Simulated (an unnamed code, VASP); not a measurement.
## Two plane-wave programs on H

```
H
1.0
    -1.69153    1.69153    2.05847
     1.69153   -1.69153    2.05847
     1.69153    1.69153   -2.05847
H
2
Direct
  0.90986 0.90986 0.00000
  0.09014 0.09014 0.00000
```

Alike in both runs: task relaxation of cell and atoms; functional LDA; k mesh 14 × 14 × 14; occupations fermi-dirac, width 0.1 eV; no spin polarisation.

|  | VASP | unnamed code |
| --- | --- | --- |
| version | VASP 6.6.1 | unnamed code |
| potentials or method | VASP PAW LDA potentials, release 64 (H_h) | PAW with the unnamed code's default frozen-core files, scalar-relativistic |
| plane-wave cutoff (eV) | 1230 | 420 |
| valence electrons in the cell | 2 | 2 |

|  | VASP | unnamed code | unnamed code less VASP |
| --- | --- | --- | --- |
| relaxed volume (Å³/atom) | 7.64 | 7.71 | +0.072 |
| relaxed length of the cell vector where the two differ most in proportion (Å) | 2.775 | 2.779 | +0.0045 |

LDA's correlation is that of Perdew and Zunger in VASP and of Perdew and Wang (1992) in the unnamed code.

Noted on VASP's run: the volume moved by over 15 %.

How long it took:

- unnamed code: 17 s of wall time on 1 thread of an Arm Neoverse V2, started by `dft run input.yaml --threads 1 --pin off --max-ram 3072MiB --backend cpu --events-out ev --progress --plain --runs-dir out`.

Each time is that of a single run on a shared host, so it is rough. The unnamed code's time covers its whole relaxation, of 15 steps. The unnamed code was a development build.
